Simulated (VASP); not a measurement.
# Ni in VASP: notebook

Ni is run at these levels: PBE; tasks: single point, relaxation of cell and atoms.

All numbers are computed with VASP 6.6.1; they aren't measurements. Logs are shortened: lines on timing, memory, paths and dates and some standing lists are left out, and cuts for length are marked.

**1. The cell of the first run**

The structure is cubic, space group Pm-3m (No. 221). The conventional cell has a = 2.329 Å, b = 2.329 Å, c = 2.329 Å, α = 90.00°, β = 90.00°, γ = 90.00°. Within 3.1 Å of Ni (site symmetry m-3m) lie 6 Ni at 2.33 Å.

This isn't the form of Ni at room conditions, which is fcc.

**2. Single point, PBE, collinear spin, ferromagnetic start**

File INCAR:

```
SYSTEM = Ni
PREC     = Accurate       ! precision mode
ENCUT    = 520            ! plane-wave cutoff, eV
EDIFF    = 1E-6           ! SCF threshold, eV
ISMEAR   = -1             ! smearing method
SIGMA    = 0.05           ! smearing width, eV
LREAL    = .FALSE.        ! projectors in reciprocal space
LASPH    = .TRUE.         ! aspherical terms in the spheres
NELM     = 150            ! most SCF steps
ALGO     = Normal         ! electronic algorithm
ISIF     = 2              ! what is computed and relaxed
LWAVE    = .FALSE.        ! write WAVECAR
LCHARG   = .FALSE.        ! write CHGCAR
ISPIN    = 2              ! spin polarisation
MAGMOM   = 1.5            ! initial moments
LORBIT   = 11             ! projections on sites
LMAXMIX  = 4              ! l up to which the mixer works
GGA      = PE             ! functional
NBANDS   = 15             ! bands
```

File KPOINTS:

```
Automatic mesh
0
G
  16 16 16
  0 0 0
```

File POSCAR:

```
Ni
1.0
    2.3292659684      0.0000000000      0.0000000000
    0.0000000000      2.3292659684      0.0000000000
    0.0000000000      0.0000000000      2.3292659684
Ni
1
Direct
    0.0000000000      0.0000000000      0.0000000000
```

Potentials or basis: VASP PAW PBE potentials, release 64 (Ni).

Started as:

```bash
$ cat potpaw_PBE.64/Ni/POTCAR > POTCAR
$ mpirun -np 1 vasp_std > vasp.out
```

OUTCAR:

```text
SYSTEM = Ni
   PREC = Accurate
   ENCUT = 520
   EDIFF = 1E-6
   ISMEAR = -1
   LREAL = .FALSE.
   LASPH = .TRUE.
   NELM = 150
   ISIF = 2
   ISPIN = 2
   LORBIT = 11
   GGA = PE

 ion  position               nearest neighbor table
   1  0.000  0.000  0.000-

  LATTYP: Found a simple cubic cell.
 ALAT       =     2.3292659684

  Lattice vectors:

 A1 = (   2.3292659684,   0.0000000000,   0.0000000000)
 A2 = (   0.0000000000,   2.3292659684,   0.0000000000)
 A3 = (   0.0000000000,   0.0000000000,   2.3292659684)

Analysis of symmetry for initial positions (statically):
=====================================================================
 Subroutine PRICEL returns:
 Original cell was already a primitive cell.

 Routine SETGRP: Setting up the symmetry group for a
 simple cubic supercell.

 Subroutine GETGRP returns: Found 48 space group operations
 (whereof 48 operations were pure point group operations)
 out of a pool of 48 trial point group operations.

The static configuration has the point symmetry O_h .

Analysis of symmetry for dynamics (positions and initial velocities):
=====================================================================
 Subroutine PRICEL returns:
 Original cell was already a primitive cell.

 Routine SETGRP: Setting up the symmetry group for a
 simple cubic supercell.

 Subroutine GETGRP returns: Found 48 space group operations
 (whereof 48 operations were pure point group operations)
 out of a pool of 48 trial point group operations.

The dynamic configuration has the point symmetry O_h .

Analysis of structural, dynamic, and magnetic symmetry:
=====================================================================
 Subroutine PRICEL returns:
 Original cell was already a primitive cell.

 Routine SETGRP: Setting up the symmetry group for a
 simple cubic supercell.

 Subroutine GETGRP returns: Found 48 space group operations
 (whereof 48 operations were pure point group operations)
 out of a pool of 48 trial point group operations.

The overall configuration has the point symmetry O_h .

 Subroutine INISYM returns: Found 48 space group operations
 (whereof 48 operations are pure point group operations),
 and found     1 'primitive' translations

----------------------------------------------------------------------------------------

                                     Primitive cell

  volume of cell :      12.6374

  direct lattice vectors                    reciprocal lattice vectors
     2.329265968  0.000000000  0.000000000     0.429319800  0.000000000  0.000000000
     0.000000000  2.329265968  0.000000000     0.000000000  0.429319800  0.000000000
     0.000000000  0.000000000  2.329265968     0.000000000  0.000000000  0.429319800

  length of vectors
     2.329265968  2.329265968  2.329265968     0.429319800  0.429319800  0.429319800

  position of ions in fractional coordinates (direct lattice)
     0.000000000  0.000000000  0.000000000

  ion indices of the primitive-cell ions
   primitive index   ion index
                 1           1

----------------------------------------------------------------------------------------

 KPOINTS: Automatic mesh

Automatic generation of k-mesh.
 Grid dimensions read from file:
 generate k-points for:   16   16   16

 Generating k-lattice:

  Cartesian coordinates                     Fractional coordinates (reciprocal lattice)
     0.026832488  0.000000000  0.000000000     0.062500000  0.000000000  0.000000000
     0.000000000  0.026832488  0.000000000     0.000000000  0.062500000  0.000000000
     0.000000000  0.000000000  0.026832488     0.000000000  0.000000000  0.062500000

  Length of vectors
     0.026832488  0.026832488  0.026832488

  Shift w.r.t. Gamma in fractional coordinates (k-lattice)
     0.000000000  0.000000000  0.000000000

 Subroutine IBZKPT returns following result:
 ===========================================

 Found    165 irreducible k-points:

 Following reciprocal coordinates:
            Coordinates               Weight
  0.000000  0.000000  0.000000      1.000000
  0.062500  0.000000  0.000000      6.000000
  0.125000  0.000000  0.000000      6.000000
  0.187500  0.000000  0.000000      6.000000
  0.250000  0.000000  0.000000      6.000000
  0.312500  0.000000  0.000000      6.000000
[... 16 lines left out ...]
  0.437500  0.125000  0.000000     24.000000
  0.500000  0.125000  0.000000     12.000000
 [... further k-points ...]
   k-points           NKPTS =    165   k-points in BZ     NKDIM =    165   number of bands    NBANDS=     15
   number of dos      NEDOS =    301   number of ions     NIONS =      1
   total plane-waves  NPLWV =   5832
   dimension x,y,z NGX =    18 NGY =   18 NGZ =   18
   dimension x,y,z NGXF=    36 NGYF=   36 NGZF=   36
   ions per type =               1
   NGX,Y,Z   is equivalent  to a cutoff of  12.85, 12.85, 12.85 a.u.
   NGXF,Y,Z  is equivalent  to a cutoff of  25.69, 25.69, 25.69 a.u.
 SYSTEM =  Ni
   PREC   = accura    normal or accurate (medium, high low for compatibility)
   ISTART =      0    job   : 0-new  1-cont  2-samecut
   ICHARG =      2    charge: 1-file 2-atom 10-const
   ISPIN  =      2    spin polarized calculation?
   LNONCOLLINEAR =      F non collinear calculations
   LSORBIT =      F    spin-orbit coupling
   LASPH  =      T    aspherical Exc in radial PAW
   ENCUT  =  520.0 eV  38.22 Ry    6.18 a.u.   4.33  4.33  4.33*2*pi/ulx,y,z
   NELM   =    150;   NELMIN=  2; NELMDL= -5     # of ELM steps
   EDIFF  = 0.1E-05   stopping-criterion for ELM
   LREAL  =      F    real-space projection
   EDIFFG = 0.1E-04   stopping-criterion for IOM
   NSW    =      0    number of steps for IOM
   IBRION =     -1    ionic relax: 0-MD 1-quasi-New 2-CG
   NFREE  =      0    steps in history (QN), initial steepest desc. (CG)
   ISIF   =      2    stress and relaxation
   ISYM   =      2    0-nonsym 1-usesym 2-fastsym
   POTIM  = 0.5000    time-step for ionic-motion
   TEBEG  =    0.0;   TEEND  =   0.0 temperature during run
   PSTRESS=    0.0 pullay stress
   NELECT =      10.0000    total number of electrons
   NUPDOWN=      -1.0000    fix difference up-down
   EMIN   =  10.00;   EMAX   =-10.00  energy-range for DOS
   EFERMI =   0.00;   METHOD = LEGACY
   ISMEAR =    -1;   SIGMA  =   0.05  broadening in eV -4-tet -1-fermi 0-gaus
   EFERMI_NEDOS =   21; number of points for ismear=-14 and -15
   IALGO  =     38    algorithm
   IMIX   =      4    mixing-type and parameters
     AMIX     =   0.40;   BMIX     =  1.00
     AMIX_MAG =   1.60;   BMIX_MAG =  1.00
  volume/ion in A,a.u.               =      12.64        85.28
  Fermi-wavevector in a.u.,A,eV,Ry     =   1.514220  2.861462 31.196299  2.292863
  Thomas-Fermi vector in A             =   2.623907
   LORBIT       =     11    0 simple, 1 ext, 2 COOP (PROOUT), +10 PAW based schemes
   GGA     = PE    functional components
   LHFCALC =     F    Hartree Fock is set to
   AEXX    =    0.0000 exact exchange contribution
   IVDW    =     0    specifies the selected vdW correction
   LEPSILON=     F    determine dielectric tensor
   LRPA    =     F    only Hartree local field effects (RPA)
 spin polarized calculation
  energy-cutoff  :      520.00
  volume of cell :       12.64
 maximum number of plane-waves:       360
 NGX is ok and might be reduce to    18
   NGX =  9   NGY =  9   NGZ =  9

 number of electron      10.0000018 magnetization       0.5411612

 Free energy of the ion-electron system (eV)
  ---------------------------------------------------
  ext. energy  EPLUGINS =         0.00000000
  ---------------------------------------------------
  free energy    TOTEN  =        -4.78374519 eV

  energy without entropy =       -4.76805305  energy(sigma->0) =       -4.77589912

 E-fermi :   7.4279     XC(G=0): -12.2960

 val. band max:        7.4231237827   @ k =   0.3125   0.3125   0.0000
 cond. band min:       7.4281825453   @ k =   0.3750   0.1875   0.0000
 fundamental gap:      0.0050587626
 Fermi energy:         7.4279046468

 spin component 1

 k-point     1 :       0.0000    0.0000    0.0000
  band No.  band energies     occupation
      1      -0.5411      1.00000
      2       3.8573      1.00000
      3       3.8573      1.00000
      4       7.0480      0.99950
      5       7.0480      0.99950
      6       7.0480      0.99950
      7      26.8019      0.00000
      8      26.8019      0.00000
      9      26.8019      0.00000
     10      30.5945      0.00000
     11      30.5945      0.00000
     12      34.7639      0.00000
     13      48.9675      0.00000
     14      48.9675      0.00000
     15      48.9675      0.00000
[... 397 lines left out ...]
 k-point    24 :       0.5000    0.1250    0.0000
  band No.  band energies     occupation
      1       3.8501      1.00000
      2       4.5096      1.00000
      3       4.9851      1.00000
      4       6.0588      1.00000
      5       6.9976      0.99982
      6       7.7281      0.00246
      7      11.0735      0.00000
      8      28.7818      0.00000
      9      30.0956      0.00000
     10      33.4086      0.00000
     11      34.7917      0.00000
     12      36.8407      0.00000
     13      39.1405      0.00000
     14      41.5556      0.00000
     15      46.1039      0.00000

 [... further k-points ...]

 spin component 2

 k-point     1 :       0.0000    0.0000    0.0000
  band No.  band energies     occupation
      1      -0.5182      1.00000
      2       4.2966      1.00000
      3       4.2966      1.00000
      4       7.7036      0.00402
      5       7.7036      0.00402
      6       7.7036      0.00402
      7      26.8759      0.00000
      8      26.8759      0.00000
      9      26.8759      0.00000
     10      30.6835      0.00000
     11      30.6835      0.00000
     12      34.7683      0.00000
     13      48.9952      0.00000
     14      48.9952      0.00000
     15      48.9952      0.00000
[... 397 lines left out ...]
 k-point    24 :       0.5000    0.1250    0.0000
  band No.  band energies     occupation
      1       4.1384      1.00000
      2       4.9637      1.00000
      3       5.3463      1.00000
      4       6.6713      1.00000
      5       7.6508      0.01145
      6       7.9565      0.00003
      7      11.4213      0.00000
      8      28.7959      0.00000
      9      30.2427      0.00000
     10      33.3697      0.00000
     11      34.9366      0.00000
     12      36.8987      0.00000
     13      39.2471      0.00000
     14      41.5670      0.00000
     15      46.2094      0.00000

 [... further k-points ...]

------------------------ aborting loop because EDIFF is reached ----------------------------------------

  FORCE on cell =-STRESS in cart. coord.  units (eV):
  Direction    XX          YY          ZZ          XY          YZ          ZX
  --------------------------------------------------------------------------------------
  -------------------------------------------------------------------------------------
  Total       -0.0146164     -0.0146164     -0.0146164      0.0000000      0.0000000     -0.0000000
  in kB       -1.8530829     -1.8530829     -1.8530829      0.0000000      0.0000000     -0.0000000
  external PRESSURE =      -1.8530829 kB  Pullay stress =       0.0000000 kB

 VOLUME and BASIS-vectors are now :
 -----------------------------------------------------------------------------
  energy-cutoff  :      520.00
  volume of cell :       12.64
      direct lattice vectors                 reciprocal lattice vectors
     2.329265968  0.000000000  0.000000000     0.429319800  0.000000000  0.000000000
     0.000000000  2.329265968  0.000000000     0.000000000  0.429319800  0.000000000
     0.000000000  0.000000000  2.329265968     0.000000000  0.000000000  0.429319800

 POSITION                                       TOTAL-FORCE (eV/Angst)
 -----------------------------------------------------------------------------------
      0.00000      0.00000      0.00000         0.000000      0.000000      0.000000
 -----------------------------------------------------------------------------------
    total drift:                               -0.000000      0.000000      0.000000

  FREE ENERGIE OF THE ION-ELECTRON SYSTEM (eV)
  ---------------------------------------------------
  free  energy   TOTEN  =        -4.7837451904 eV

  energy  without entropy=       -4.7680530471  energy(sigma->0) =       -4.77589912

 total charge

# of ion       s       p       d       tot
------------------------------------------
    1        0.508   0.384   8.353   9.245

 magnetization (x)

# of ion       s       p       d       tot
------------------------------------------
    1       -0.000  -0.002   0.548   0.546
```

Run time: 33 s. Hardware: 1 thread of Intel Xeon Platinum 8488C (Sapphire Rapids), shared host; peak memory 0.16 GiB.

Results:

| Quantity | Value |
| --- | --- |
| Free energy | -4.7837 eV |
| Pressure | -0.2 GPa |
| Net moment | 0.54 μB per cell |
| Site moments | Ni +0.55 μB |
| Valence electrons inside the program's atomic spheres | Ni 9.24 |

(Continued in part 2 of 2.)
